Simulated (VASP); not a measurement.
# La3Y2F (P4/mmm) in VASP: further runs

The runs below take La3Y2F through single point, with PBE.

All numbers are computed with VASP 6.6.1; they aren't measurements. Logs are shortened: lines on timing, memory, paths and dates and some standing lists are left out, and cuts for length are marked.

## 1. The cell of the first run

It takes space group P4/mmm (No. 123, tetragonal). Conventional cell: a = 3.738 Å, b = 3.738 Å, c = 12.495 Å, α = 90.00°, β = 90.00°, γ = 90.00°. Within 4.3 Å of La (site symmetry 4/mmm) lie 8 Y at 3.26 Å and 6 La at 3.57 to 3.74 Å. Within 4.1 Å of La (site symmetry 4mm) lie 4 Y at 3.12 Å and 5 La at 3.57 to 3.74 Å and 4 F at 3.76 Å. Within 4.1 Å of Y (site symmetry 4mm) lie 8 La at 3.12 to 3.26 Å and 5 Y at 3.74 to 3.81 Å. F (site symmetry 4/mmm) has 4 F at 3.74 Å and 8 La at 3.76 Å and 2 Y at 4.34 Å within 4.9 Å.

The cell was generated, and may not be a known phase.

## 2. Single point, PBE

Input file INCAR:

```
SYSTEM = La3Y2F
ALGO = Normal
EDIFF = 1E-6
ENCUT = 520
GGA = PE
ISIF = 2
ISMEAR = 0
LASPH = .True.
LCHARG = .False.
LREAL = .False.
LWAVE = .False.
NBANDS = 40
NELM = 100
PREC = Accurate
SIGMA = 0.1
```

Input file KPOINTS:

```
k-points
0
Gamma
  6 6 2
  0 0 0
```

Input file POSCAR:

```
La3Y2F
1.0
    3.7379825700      0.0000000000      0.0000000000
    0.0000000000      3.7379825700      0.0000000000
    0.0000000000      0.0000000000     12.4953562700
La Y F
3 2 1
Direct
    0.0000000000      0.0000000000      0.0000000000
    0.0000000000      0.0000000000      0.7145522800
    0.0000000000      0.0000000000      0.2854477200
    0.5000000000      0.5000000000      0.8473602500
    0.5000000000      0.5000000000      0.1526397500
    0.5000000000      0.5000000000      0.5000000000
```

Potentials or basis: VASP PAW PBE potentials, release 64 (La, Y_sv, F).

Started as:

```bash
$ cat potpaw_PBE.64/La/POTCAR potpaw_PBE.64/Y_sv/POTCAR potpaw_PBE.64/F/POTCAR > POTCAR
$ mpirun -np 1 vasp_std > vasp.out
```

OUTCAR:

```text
SYSTEM = La3Y2F
   EDIFF = 1E-6
   ENCUT = 520
   GGA = PE
   ISIF = 2
   ISMEAR = 0
   LASPH = .True.
   LREAL = .False.
   NELM = 100
   PREC = Accurate

 ion  position               nearest neighbor table
   1  0.000  0.000  0.000-   4 3.26   5 3.26   4 3.26   5 3.26   4 3.26   5 3.26   4 3.26   5 3.26
                             2 3.57   3 3.57
   2  0.000  0.000  0.715-   4 3.12   4 3.12   4 3.12   4 3.12   1 3.57
   3  0.000  0.000  0.285-   5 3.12   5 3.12   5 3.12   5 3.12   1 3.57
   4  0.500  0.500  0.847-   2 3.12   2 3.12   2 3.12   2 3.12   1 3.26   1 3.26   1 3.26   1 3.26
                             5 3.81
   5  0.500  0.500  0.153-   3 3.12   3 3.12   3 3.12   3 3.12   1 3.26   1 3.26   1 3.26   1 3.26
                             4 3.81
   6  0.500  0.500  0.500-

  LATTYP: Found a simple tetragonal cell.
 ALAT       =     3.7379825700
 C/A-ratio  =     3.3428075268

  Lattice vectors:

 A1 = (   3.7379825700,   0.0000000000,   0.0000000000)
 A2 = (   0.0000000000,   3.7379825700,   0.0000000000)
 A3 = (   0.0000000000,   0.0000000000,  12.4953562700)

Analysis of symmetry for initial positions (statically):
=====================================================================
 Subroutine PRICEL returns:
 Original cell was already a primitive cell.

 Routine SETGRP: Setting up the symmetry group for a
 simple tetragonal supercell.

 Subroutine GETGRP returns: Found 16 space group operations
 (whereof 16 operations were pure point group operations)
 out of a pool of 16 trial point group operations.

The static configuration has the point symmetry D_4h.

Analysis of symmetry for dynamics (positions and initial velocities):
=====================================================================
 Subroutine PRICEL returns:
 Original cell was already a primitive cell.

 Routine SETGRP: Setting up the symmetry group for a
 simple tetragonal supercell.

 Subroutine GETGRP returns: Found 16 space group operations
 (whereof 16 operations were pure point group operations)
 out of a pool of 16 trial point group operations.

The dynamic configuration has the point symmetry D_4h.

 Subroutine INISYM returns: Found 16 space group operations
 (whereof 16 operations are pure point group operations),
 and found     1 'primitive' translations

----------------------------------------------------------------------------------------

                                     Primitive cell

  volume of cell :     174.5915

  direct lattice vectors                    reciprocal lattice vectors
     3.737982570  0.000000000  0.000000000     0.267523987  0.000000000  0.000000000
     0.000000000  3.737982570  0.000000000     0.000000000  0.267523987  0.000000000
     0.000000000  0.000000000 12.495356270     0.000000000  0.000000000  0.080029731

  length of vectors
     3.737982570  3.737982570 12.495356270     0.267523987  0.267523987  0.080029731

  position of ions in fractional coordinates (direct lattice)
     0.000000000  0.000000000  0.000000000
     0.000000000  0.000000000  0.714552280
     0.000000000  0.000000000  0.285447720
     0.500000000  0.500000000  0.847360250
     0.500000000  0.500000000  0.152639750
     0.500000000  0.500000000  0.500000000

  ion indices of the primitive-cell ions
   primitive index   ion index
                 1           1
                 2           2
                 3           3
                 4           4
                 5           5
                 6           6

----------------------------------------------------------------------------------------

 KPOINTS: k-points

Automatic generation of k-mesh.
 Grid dimensions read from file:
 generate k-points for:    6    6    2

 Generating k-lattice:

  Cartesian coordinates                     Fractional coordinates (reciprocal lattice)
     0.044587331  0.000000000  0.000000000     0.166666667  0.000000000  0.000000000
     0.000000000  0.044587331  0.000000000     0.000000000  0.166666667  0.000000000
     0.000000000  0.000000000  0.040014865     0.000000000  0.000000000  0.500000000

  Length of vectors
     0.044587331  0.044587331  0.040014865

  Shift w.r.t. Gamma in fractional coordinates (k-lattice)
     0.000000000  0.000000000  0.000000000

 Subroutine IBZKPT returns following result:
 ===========================================

 Found     20 irreducible k-points:

 Following reciprocal coordinates:
            Coordinates               Weight
  0.000000  0.000000  0.000000      1.000000
  0.166667  0.000000  0.000000      4.000000
  0.333333  0.000000  0.000000      4.000000
  0.500000  0.000000  0.000000      2.000000
  0.166667  0.166667  0.000000      4.000000
  0.333333  0.166667  0.000000      8.000000
[... 12 lines left out ...]
  0.500000  0.333333  0.500000      4.000000
  0.500000  0.500000  0.500000      1.000000
   k-points           NKPTS =     20   k-points in BZ     NKDIM =     20   number of bands    NBANDS=     40
   number of dos      NEDOS =    301   number of ions     NIONS =      6
   total plane-waves  NPLWV =  75264
   dimension x,y,z NGX =    28 NGY =   28 NGZ =   96
   dimension x,y,z NGXF=    56 NGYF=   56 NGZF=  192
   ions per type =               3   2   1
   NGX,Y,Z   is equivalent  to a cutoff of  12.45, 12.45, 12.77 a.u.
   NGXF,Y,Z  is equivalent  to a cutoff of  24.91, 24.91, 25.54 a.u.
 SYSTEM =  La3Y2F
   PREC   = accura    normal or accurate (medium, high low for compatibility)
   ISTART =      0    job   : 0-new  1-cont  2-samecut
   ICHARG =      2    charge: 1-file 2-atom 10-const
   ISPIN  =      1    spin polarized calculation?
   LNONCOLLINEAR =      F non collinear calculations
   LSORBIT =      F    spin-orbit coupling
   LASPH  =      T    aspherical Exc in radial PAW
   ENCUT  =  520.0 eV  38.22 Ry    6.18 a.u.   6.95  6.95 23.23*2*pi/ulx,y,z
   NELM   =    100;   NELMIN=  2; NELMDL= -5     # of ELM steps
   EDIFF  = 0.1E-05   stopping-criterion for ELM
   LREAL  =      F    real-space projection
   EDIFFG = 0.1E-04   stopping-criterion for IOM
   NSW    =      0    number of steps for IOM
   IBRION =     -1    ionic relax: 0-MD 1-quasi-New 2-CG
   NFREE  =      0    steps in history (QN), initial steepest desc. (CG)
   ISIF   =      2    stress and relaxation
   ISYM   =      2    0-nonsym 1-usesym 2-fastsym
   POTIM  = 0.5000    time-step for ionic-motion
   TEBEG  =    0.0;   TEEND  =   0.0 temperature during run
   PSTRESS=    0.0 pullay stress
   NELECT =      62.0000    total number of electrons
   NUPDOWN=      -1.0000    fix difference up-down
   EMIN   =  10.00;   EMAX   =-10.00  energy-range for DOS
   EFERMI =   0.00;   METHOD = LEGACY
   ISMEAR =     0;   SIGMA  =   0.10  broadening in eV -4-tet -1-fermi 0-gaus
   EFERMI_NEDOS =   21; number of points for ismear=-14 and -15
   IALGO  =     38    algorithm
   IMIX   =      4    mixing-type and parameters
     AMIX     =   0.40;   BMIX     =  1.00
     AMIX_MAG =   1.60;   BMIX_MAG =  1.00
  volume/ion in A,a.u.               =      29.10       196.37
  Fermi-wavevector in a.u.,A,eV,Ry     =   1.159305  2.190769 18.286064  1.343988
  Thomas-Fermi vector in A             =   2.295899
   LORBIT       =      0    0 simple, 1 ext, 2 COOP (PROOUT), +10 PAW based schemes
   GGA     = PE    functional components
   LHFCALC =     F    Hartree Fock is set to
   AEXX    =    0.0000 exact exchange contribution
   IVDW    =     0    specifies the selected vdW correction
   LEPSILON=     F    determine dielectric tensor
   LRPA    =     F    only Hartree local field effects (RPA)
 non-spin polarized calculation
 Gauss-broadening in eV      SIGMA  =   0.10
  energy-cutoff  :      520.00
  volume of cell :      174.59
 maximum number of plane-waves:      4740
 NGX is ok and might be reduce to    28

 number of electron      61.9999987 magnetization

 Free energy of the ion-electron system (eV)
  ---------------------------------------------------
  ext. energy  EPLUGINS =         0.00000000
  ---------------------------------------------------
  free energy    TOTEN  =       -29.23689807 eV

  energy without entropy =      -29.20608259  energy(sigma->0) =      -29.22149033

 E-fermi :   5.8408     XC(G=0):  -9.4213

 val. band max:        5.8315674876   @ k =   0.3333   0.1667   0.0000
 cond. band min:       5.8531079297   @ k =   0.3333   0.0000   0.0000
 fundamental gap:      0.0215404421
 Fermi energy:         5.8407564988

 k-point     1 :       0.0000    0.0000    0.0000
  band No.  band energies     occupation
      1     -36.1515      2.00000
      2     -36.1443      2.00000
      3     -26.9999      2.00000
      4     -26.9985      2.00000
      5     -26.2780      2.00000
      6     -16.3496      2.00000
[... 32 lines left out ...]
     39       7.2326      0.00000
     40       7.5993      0.00000

 k-point     2 :       0.1667    0.0000    0.0000
  band No.  band energies     occupation
      1     -36.1467      2.00000
      2     -36.1398      2.00000
      3     -26.9854      2.00000
      4     -26.9838      2.00000
      5     -26.2606      2.00000
      6     -16.3735      2.00000
[... 32 lines left out ...]
     39       7.3461      0.00000
     40       7.3550      0.00000

 k-point     3 :       0.3333    0.0000    0.0000
  band No.  band energies     occupation
      1     -36.1370      2.00000
      2     -36.1306      2.00000
      3     -26.9565      2.00000
      4     -26.9540      2.00000
      5     -26.2254      2.00000
      6     -16.4237      2.00000
[... 32 lines left out ...]
     39       7.5386      0.00000
     40       7.5699      0.00000

 k-point     4 :       0.5000    0.0000    0.0000
  band No.  band energies     occupation
      1     -36.1321      2.00000
      2     -36.1261      2.00000
      3     -26.9419      2.00000
      4     -26.9390      2.00000
      5     -26.2075      2.00000
      6     -16.4801      2.00000
[... 32 lines left out ...]
     39       7.5850      0.00000
     40       7.7162      0.00000
[... 600 lines left out ...]
     39       7.5440      0.00000
     40       7.5788      0.00000

 k-point    19 :       0.5000    0.3333    0.5000
  band No.  band energies     occupation
      1     -36.1200      2.00000
      2     -36.1143      2.00000
      3     -26.8846      2.00000
      4     -26.8824      2.00000
      5     -26.1478      2.00000
      6     -16.4832      2.00000
[... 32 lines left out ...]
     39       7.6849      0.00000
     40       7.7463      0.00000

 k-point    20 :       0.5000    0.5000    0.5000
  band No.  band energies     occupation
      1     -36.1160      2.00000
      2     -36.1104      2.00000
      3     -26.8653      2.00000
      4     -26.8632      2.00000
      5     -26.1276      2.00000
      6     -16.5069      2.00000
[... 32 lines left out ...]
     39       7.7630      0.00000
     40       7.8025      0.00000

------------------------ aborting loop because EDIFF is reached ----------------------------------------

  FORCE on cell =-STRESS in cart. coord.  units (eV):
  Direction    XX          YY          ZZ          XY          YZ          ZX
  --------------------------------------------------------------------------------------
  -------------------------------------------------------------------------------------
  Total       10.2312993     10.2312993      6.0746561      0.0000000      0.0000000     -0.0000000
  in kB       93.8897508     93.8897508     55.7454073      0.0000000      0.0000000     -0.0000000
  external PRESSURE =      81.1749696 kB  Pullay stress =       0.0000000 kB

 VOLUME and BASIS-vectors are now :
 -----------------------------------------------------------------------------
  energy-cutoff  :      520.00
  volume of cell :      174.59
      direct lattice vectors                 reciprocal lattice vectors
     3.737982570  0.000000000  0.000000000     0.267523987  0.000000000  0.000000000
     0.000000000  3.737982570  0.000000000     0.000000000  0.267523987  0.000000000
     0.000000000  0.000000000 12.495356270     0.000000000  0.000000000  0.080029731

 POSITION                                       TOTAL-FORCE (eV/Angst)
 -----------------------------------------------------------------------------------
      0.00000      0.00000      0.00000         0.000000      0.000000      0.000000
      0.00000      0.00000      8.92859         0.000000     -0.000000     -2.782746
      0.00000      0.00000      3.56677        -0.000000      0.000000      2.782746
      1.86899      1.86899     10.58807         0.000000     -0.000000      0.842818
      1.86899      1.86899      1.90729        -0.000000      0.000000     -0.842818
      1.86899      1.86899      6.24768         0.000000      0.000000      0.000000
 -----------------------------------------------------------------------------------
    total drift:                                0.000000      0.000000      0.000000

  FREE ENERGIE OF THE ION-ELECTRON SYSTEM (eV)
  ---------------------------------------------------
  free  energy   TOTEN  =       -29.2368980662 eV

  energy  without entropy=      -29.2060825867  energy(sigma->0) =      -29.22149033
```

Wall time 1.7 min (1 thread of Intel Xeon 6975P-C (Granite Rapids), shared host); peak memory 0.34 GiB.

Results:

| Property | Result |
| --- | --- |
| Free energy | -29.2369 eV |
| Pressure | 8.1 GPa |
| Largest force | 2.783 eV/Å |
| Band gap on the k mesh | zero (bands 31 and 32 overlap by 0.70 eV) |

Forces in eV/Å, atoms in the order of the input:
```
La   0.000  0.000  0.000
La   0.000  0.000 -2.783
La   0.000  0.000  2.783
Y    0.000  0.000  0.843
Y    0.000  0.000 -0.843
F    0.000  0.000  0.000
```

Stress tensor (GPa, compression positive):
```
9.39 0.00 0.00
0.00 9.39 0.00
0.00 0.00 5.57
```

Caveat: the cell stands under pressure; spin-orbit coupling is left out, which moves the levels of the heavy elements; forces of over 1 eV/Å act on the atoms, so gaps and moduli don't describe the material at rest.

## 3. Single point, PBE

This run uses another cell than the first one, of 30.20 Å³/atom.

Input file INCAR:

```
SYSTEM = La3Y2F
PREC = Accurate
ENCUT = 520
EDIFF = 1E-6
ISMEAR = 0
SIGMA = 0.1
LREAL = .False.
LASPH = .True.
NELM = 60
ALGO = Normal
ISIF = 2
LWAVE = .False.
LCHARG = .True.
GGA = PE
LELF = .True.
LVHAR = .True.
NBANDS = 40
```

Input file KPOINTS:

```
regular mesh
0
Gamma
  6 6 2
  0 0 0
```

Input file POSCAR:

```
La3Y2F
1.0
    3.5328761264      0.0000000000      0.0000000000
    0.0000000000      3.5328761264      0.0000000000
    0.0000000000      0.0000000000     14.5192146191
La Y F
3 2 1
Direct
    0.0000000000      0.0000000000      0.0000000000
    0.0000000000      0.0000000000      0.6237523733
    0.0000000000      0.0000000000      0.3762476267
    0.5000000000      0.5000000000      0.8131127717
    0.5000000000      0.5000000000      0.1868872283
    0.5000000000      0.5000000000      0.5000000000
```

Potentials or basis: VASP PAW PBE potentials, release 64 (La, Y_sv, F).

Started as:

```bash
$ cat potpaw_PBE.64/La/POTCAR potpaw_PBE.64/Y_sv/POTCAR potpaw_PBE.64/F/POTCAR > POTCAR
$ mpirun -np 1 vasp_std > vasp.out
```

Wall time 2.2 min (1 thread of Intel Xeon 6975P-C (Granite Rapids), shared host); peak memory 0.36 GiB.

The run converged. Its results:

```yaml
Free_energy: -32.7609 eV
Pressure: 0.0 GPa
Largest_force: 0.024 eV/Å
Band_gap_on_the_k_mesh: zero (bands 31 and 32 overlap by 0.80 eV)
```

Forces in eV/Å, atoms in the order of the input:
```
La   0.000  0.000  0.000
La   0.000  0.000  0.024
La   0.000  0.000 -0.024
Y    0.000  0.000 -0.022
Y    0.000  0.000  0.022
F    0.000  0.000  0.000
```

Levels at points of the mesh, in eV from the Fermi level:
```
           k point  band 27  band 28  band 29  band 30  band 31  band 32  band 33  band 34  band 35  band 36
(0.00, 0.00, 0.00)    -1.85    -1.58    -1.08    -0.85    -0.73    -0.65     0.05     0.36     0.80     1.34
(0.50, 0.00, 0.00)    -1.18    -0.58    -0.47     0.01     0.10     0.23     0.71     0.74     0.85     0.92
(0.50, 0.50, 0.00)    -1.21    -0.90    -0.90    -0.77    -0.74    -0.16    -0.16     0.47     0.47     1.14
(0.00, 0.00, 0.50)    -1.76    -1.48    -0.99    -0.96    -0.92    -0.45     0.21     0.28     0.94     1.20
(0.50, 0.00, 0.50)    -1.19    -0.57    -0.52    -0.45     0.03     0.43     0.67     0.85     0.86     1.02
(0.50, 0.50, 0.50)    -1.28    -0.96    -0.91    -0.91    -0.57    -0.10    -0.10     0.36     0.36     1.25
```

Caveat: spin-orbit coupling is left out, which moves the levels of the heavy elements.

The gap in the log of VASP goes by the Fermi energy; the results here count the filled bands.